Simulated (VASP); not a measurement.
# Sc (P6_3/mmc) in VASP: elastic constants with LDA

Aim: the elastic constants of Sc with LDA.

Program: VASP 6.6.1. These are calculated values, not measurements. Logs are shortened: lines on timing, memory, paths and dates and some standing lists are left out, and cuts for length are marked.

**1. The cell of the first run**

Symmetry: P6_3/mmc, No. 194, hexagonal system. Conventional cell: a = 3.165 Å, b = 3.165 Å, c = 4.905 Å, α = 90.00°, β = 90.00°, γ = 120.00°. Sc (site symmetry -6m2) has 12 Sc at 3.06 to 3.17 Å within 4.0 Å.

**2. Elastic constants, LDA**

INCAR

```
PREC = Accurate ; ENCUT = 600
EDIFF = 1E-8 ; ISMEAR = -1
SIGMA = 0.1 ; LREAL = False
LASPH = True ; NELM = 100
ALGO = Normal ; ISIF = 3
LWAVE = False ; LCHARG = False
GGA = CA ; NBANDS = 18
IBRION = 6 ; NFREE = 2
POTIM = 0.015 ; NSW = 1
KPAR = 4
```

KPOINTS

```
regular mesh
0
Gamma
  16 16 10
```

POSCAR

```
Sc
1.0
    3.1652274854      0.0000000000      0.0000000000
   -1.5826137427      2.7411674111      0.0000000000
    0.0000000000      0.0000000000      4.9052579626
Sc
2
Direct
    0.3333333333      0.6666666667      0.2500000000
    0.6666666667      0.3333333333      0.7500000000
```

Potentials or basis: VASP PAW LDA potentials, release 64 (Sc_sv).

On the command line:

```console
> cat potpaw_LDA.64/Sc_sv/POTCAR > POTCAR
> mpirun -np 4 vasp_std > vasp.out
```

OUTCAR:

```text
PREC = Accurate
   ENCUT = 600
   EDIFF = 1E-8
   ISMEAR = -1
   LREAL = False
   LASPH = True
   NELM = 100
   ISIF = 3
   GGA = CA
   IBRION = 6
   NFREE = 2
   POTIM = 0.015
   NSW = 1

 ion  position               nearest neighbor table
   1  0.333  0.667  0.250-   2 3.06   2 3.06   2 3.06   2 3.06   2 3.06   2 3.06
   2  0.667  0.333  0.750-   1 3.06   1 3.06   1 3.06   1 3.06   1 3.06   1 3.06

  LATTYP: Found a hexagonal cell.
 ALAT       =     3.1652274854
 C/A-ratio  =     1.5497331504

  Lattice vectors:

 A1 = (   3.1652274854,   0.0000000000,   0.0000000000)
 A2 = (  -1.5826137427,   2.7411674111,   0.0000000000)
 A3 = (   0.0000000000,   0.0000000000,   4.9052579626)

Analysis of symmetry for initial positions (statically):
=====================================================================
 Subroutine PRICEL returns:
 Original cell was already a primitive cell.

 Routine SETGRP: Setting up the symmetry group for a
 hexagonal supercell.

 Subroutine GETGRP returns: Found 24 space group operations
 (whereof 12 operations were pure point group operations)
 out of a pool of 24 trial point group operations.

The static configuration has the point symmetry D_3d.
 The point group associated with its full space group is D_6h.

Analysis of symmetry for dynamics (positions and initial velocities):
=====================================================================
 Subroutine PRICEL returns:
 Original cell was already a primitive cell.

 Routine SETGRP: Setting up the symmetry group for a
 hexagonal supercell.

 Subroutine GETGRP returns: Found 24 space group operations
 (whereof 12 operations were pure point group operations)
 out of a pool of 24 trial point group operations.

The dynamic configuration has the point symmetry D_3d.
 The point group associated with its full space group is D_6h.

 Subroutine INISYM returns: Found 24 space group operations
 (whereof 12 operations are pure point group operations),
 and found     1 'primitive' translations

----------------------------------------------------------------------------------------

                                     Primitive cell

  volume of cell :      42.5601

  direct lattice vectors                    reciprocal lattice vectors
     3.165227485  0.000000000  0.000000000     0.315933058  0.182404036  0.000000000
    -1.582613743  2.741167411  0.000000000     0.000000000  0.364808073  0.000000000
     0.000000000  0.000000000  4.905257963     0.000000000  0.000000000  0.203862877

  length of vectors
     3.165227485  3.165227485  4.905257963     0.364808073  0.364808073  0.203862877

  position of ions in fractional coordinates (direct lattice)
     0.333333333  0.666666667  0.250000000
     0.666666667  0.333333333  0.750000000

  ion indices of the primitive-cell ions
   primitive index   ion index
                 1           1
                 2           2

----------------------------------------------------------------------------------------

 KPOINTS: regular mesh

Automatic generation of k-mesh.
 Grid dimensions read from file:
 generate k-points for:   16   16   10
[... 110 lines left out ...]
  ---------------------------------------------------
  free energy    TOTEN  =       -13.47466438 eV

  energy without entropy =      -13.36394050  energy(sigma->0) =      -13.41930244

------------------------ aborting loop because EDIFF is reached ----------------------------------------

  FORCE on cell =-STRESS in cart. coord.  units (eV):
  Direction    XX          YY          ZZ          XY          YZ          ZX
  --------------------------------------------------------------------------------------
  -------------------------------------------------------------------------------------
  Total        1.1065277      1.1065277      1.0977581      0.0000000      0.0000000     -0.0000000
  in kB       41.6553242     41.6553242     41.3251919      0.0000000      0.0000000     -0.0000000
  external PRESSURE =      41.5452801 kB  Pullay stress =       0.0000000 kB
[... 89 lines left out ...]
  FREE ENERGIE OF THE ION-ELECTRON SYSTEM (eV)
  ---------------------------------------------------
  free  energy   TOTEN  =       -13.4539396406 eV

  energy  without entropy=      -13.3430852853  energy(sigma->0) =      -13.39851246

[... ionic steps 4 to 14 ...]

--------------------------------------- Ionic step       15  -------------------------------------------

 number of electron      21.9999997 magnetization

------------------------ aborting loop because EDIFF is reached ----------------------------------------
[... 67 lines left out ...]
--------------------------------------- Ionic step       17  -------------------------------------------

 number of electron      21.9999997 magnetization

 Free energy of the ion-electron system (eV)
  ---------------------------------------------------
  ext. energy  EPLUGINS =         0.00000000
  ---------------------------------------------------
  free energy    TOTEN  =       -13.47406221 eV

  energy without entropy =      -13.36331472  energy(sigma->0) =      -13.41868847

 E-fermi :   4.3564     XC(G=0): -10.7649

 val. band max:        4.3538960172   @ k =  -0.1250   0.4375   0.2000
 cond. band min:       4.3586517416   @ k =   0.2500   0.2500   0.3000
 fundamental gap:      0.0047557244
 Fermi energy:         4.3563799200

 k-point     1 :       0.0000    0.0000    0.0000
  band No.  band energies     occupation
      1     -44.0975      2.00000
      2     -43.9556      2.00000
      3     -23.4356      2.00000
      4     -22.8509      2.00000
      5     -22.8509      2.00000
      6     -22.7399      2.00000
[... 481 lines left out ...]
      5     -23.1250      2.00000
      6     -22.9749      2.00000
[... 10 lines left out ...]
     17       8.3899      0.00000
     18       8.9099      0.00000

 [... further k-points ...]
[... 5 lines left out ...]
  --------------------------------------------------------------------------------------
  -------------------------------------------------------------------------------------
  Total        1.1070414      1.1070414      1.1010065      0.0000000      0.0000000      0.0000000
  in kB       41.6746649     41.6746649     41.4474796      0.0000000      0.0000000      0.0000000
  external PRESSURE =      41.5989364 kB  Pullay stress =       0.0000000 kB
[... 17 lines left out ...]
  FREE ENERGIE OF THE ION-ELECTRON SYSTEM (eV)
  ---------------------------------------------------
  free  energy   TOTEN  =       -13.4740622134 eV

  energy  without entropy=      -13.3633147167  energy(sigma->0) =      -13.41868847

 INTERNAL STRAIN TENSORS FROM STRAINED CELLS
 ============================================

 INTERNAL STRAIN TENSOR FOR ION    1 for displacements in x,y,z  (eV/Angst):
          X           Y           Z          XY          YZ          ZX
  --------------------------------------------------------------------------------
  x     0.00000    -0.00000     0.00000    -1.87776     0.00000    -0.00000
  y    -1.87485     1.87476     0.00000     0.00017    -0.00113     0.00279
  z     0.00000     0.00000     0.00000     0.00000    -0.00025    -0.00000

 INTERNAL STRAIN TENSORS FROM DISPLACED ATOMS
 ============================================

 INTERNAL STRAIN TENSOR FOR ION    1 for displacements in x,y,z  (eV/Angst):
          X           Y           Z          XY          YZ          ZX
  --------------------------------------------------------------------------------
  x     0.00000     0.00000     0.00000    -1.88573     0.00000     0.00000
  y    -1.88573     1.88573     0.00000     0.00000     0.00000     0.00000
  z     0.00000    -0.00000    -0.00000     0.00000     0.00000     0.00000

 INTERNAL STRAIN TENSOR FOR ION    2 for displacements in x,y,z  (eV/Angst):
          X           Y           Z          XY          YZ          ZX
  --------------------------------------------------------------------------------
  x     0.00000     0.00000     0.00000     1.88573     0.00000     0.00000
  y     1.88573    -1.88573    -0.00000     0.00000     0.00000     0.00000
  z    -0.00000     0.00000     0.00000     0.00000     0.00000     0.00000

 Eigenvectors and eigenvalues of the dynamical matrix
 ----------------------------------------------------

   1 f  =    7.634212 THz    47.967171 2PiTHz  254.649917 cm-1    31.572552 meV
             X         Y         Z           dx          dy          dz
     -0.000000  1.827445  1.226314     0.000000   -0.000000   -0.707107
      1.582614  0.913722  3.678943     0.000000    0.000000    0.707107
[... 11 lines left out ...]
   4 f  =    0.000000 THz     0.000000 2PiTHz    0.000001 cm-1     0.000000 meV
             X         Y         Z           dx          dy          dz
     -0.000000  1.827445  1.226314     0.000000   -0.000000   -0.707107
      1.582614  0.913722  3.678943     0.000000    0.000000   -0.707107

   5 f/i=    0.000000 THz     0.000000 2PiTHz    0.000001 cm-1     0.000000 meV
             X         Y         Z           dx          dy          dz
     -0.000000  1.827445  1.226314    -0.648127    0.282721   -0.000000
      1.582614  0.913722  3.678943    -0.648127    0.282721    0.000000

   6 f/i=    0.000000 THz     0.000000 2PiTHz    0.000002 cm-1     0.000000 meV
             X         Y         Z           dx          dy          dz
     -0.000000  1.827445  1.226314     0.282721    0.648127   -0.000000
      1.582614  0.913722  3.678943     0.282721    0.648127    0.000000

--------------------------------------------------------------------------------------------------------

 ELASTIC MODULI CONTR FROM IONIC RELAXATION (kBar)
 Direction    XX          YY          ZZ          XY          YZ          ZX
 --------------------------------------------------------------------------------
 XX         -85.9889     85.9889      0.0000      0.0000      0.0000      0.0000
 YY          85.9889    -85.9889     -0.0000      0.0000      0.0000      0.0000
 ZZ           0.0000     -0.0000     -0.0000      0.0000      0.0000      0.0000
 XY           0.0000      0.0000      0.0000    -85.9889      0.0000      0.0000
 YZ           0.0000      0.0000      0.0000      0.0000      0.0000      0.0000
 ZX           0.0000      0.0000      0.0000      0.0000      0.0000      0.0000
 --------------------------------------------------------------------------------

 TOTAL ELASTIC MODULI (kBar)
 Direction    XX          YY          ZZ          XY          YZ          ZX
 --------------------------------------------------------------------------------
 XX        1227.1602    474.8975    414.3265      0.0000     -0.0000      0.0000
 YY         474.8975   1227.1602    414.3265      0.0000      0.0000      0.0000
 ZZ         414.3265    414.3265   1220.7168      0.0000     -0.0000      0.0000
 XY           0.0000     -0.0000      0.0000    376.1313      0.0000     -0.0000
 YZ          -0.0000      0.0000     -0.0000      0.0000    358.6840      0.0000
 ZX           0.0000      0.0000      0.0000      0.0000      0.0000    358.6840
 --------------------------------------------------------------------------------
```

It took 30 min on 4 MPI ranks of Intel Xeon Platinum 8259CL at 2.50GHz (Skylake/Cascade Lake), shared host; peak memory 1 GiB.

Results:

```
Elastic constants C11, C12, C44 : 127, 52, 36 GPa
Voigt bulk modulus              : 74 GPa
Highest phonon frequency at Γ   : 255 cm⁻¹
```

Phonon frequencies in cm⁻¹ (negative: imaginary):
```
              q point        frequencies
(0.000, 0.000, 0.000)  0 0 0 137 137 255
```

Elastic tensor in Voigt notation (GPa, in the Cartesian axes of the cell as first typed):
```
127  52  46   0   0   0
 52 127  46   0   0   0
 46  46 126   0   0   0
  0   0   0  36   0   0
  0   0   0   0  36   0
  0   0   0   0   0  38
```

Clamped-ion elastic tensor (GPa):
```
135  43  46   0   0   0
 43 135  46   0   0   0
 46  46 126   0   0   0
  0   0   0  36   0   0
  0   0   0   0  36   0
  0   0   0   0   0  46
```

Note on the elastic constants: the cell is under a pressure of 4.2 GPa, the mean of the first three numbers on OUTCAR's first "in kB" line. By the convention of its IBRION = 6 tables, VASP leaves the pressure out of the nine constants of the upper-left block (C11, C12, …, C33). The slopes of stress against strain, which give the moduli and decide stability, include it. So 4.2 GPa was added to those nine, and the others, such as C44, are unchanged. That makes C11 127 GPa in place of 123, and the Voigt bulk modulus 74 GPa in place of 70. The table in the OUTCAR excerpt is as VASP printed it.

Caveat: the cell is under stress, which shifts elastic constants.
